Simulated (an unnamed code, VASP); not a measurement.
**Two plane-wave programs on TiNi**

```
CELL_PARAMETERS angstrom
3.12328 0.00000 0.00000
0.00000 3.12328 0.00000
0.00000 0.00000 3.12328
ATOMIC_POSITIONS crystal
Ti 0.50000 0.50000 0.50000
Ni 0.00000 0.00000 0.00000
```

Change from the starting cell: equal strain along all axes, cell held, atoms relaxed: +4.5 %.

Alike in both runs: task single point; functional r2SCAN; k mesh 18 × 18 × 18; occupations gaussian, width 0.1 eV; no spin polarisation.

|  | VASP | unnamed code |
| --- | --- | --- |
| version | VASP 6.6.1 | unnamed code |
| potentials or method | VASP PAW PBE potentials, release 64 (Ti_sv, Ni), cutoff 520 eV | scalar-relativistic, plane waves, PAW |
| valence electrons in the cell | 22 | 30 |

The unnamed code gave:

| Item | Value |
| --- | --- |
| gap on the k mesh at the Fermi level (eV) | none |
| pressure (GPa) | -17.4 |

**Question.** Estimate VASP's values.

**Answer.** gap on the k mesh at the Fermi level (eV): none; pressure (GPa): -17.2.

VASP's potentials were made for PBE, not for r2SCAN. A gap of «none» marks a metal or a gap that the smearing closes. VASP's potentials hold 22 valence electrons a cell and the unnamed code's 30, so a difference there can come from the potentials and not from the codes.

Run times:

|  | VASP | unnamed code |
| --- | --- | --- |
| wall time | not given | 11 s |
| run on | 1 core | 1 thread |
| processor | Intel Xeon Platinum 8259CL (Skylake/Cascade Lake) | Intel Xeon Platinum 8488C (Sapphire Rapids) |
| launch command | `mpirun -np 1 vasp_std > vasp.out` | `dft run input.yaml --threads 1 --pin off --max-ram 2560MiB --backend cpu --events-out ev --progress --plain --runs-dir out` |

Each time is that of a single run on a host shared with other jobs, which can slow it. A run may also have computed things that aren't shown. The unnamed code was a development build.
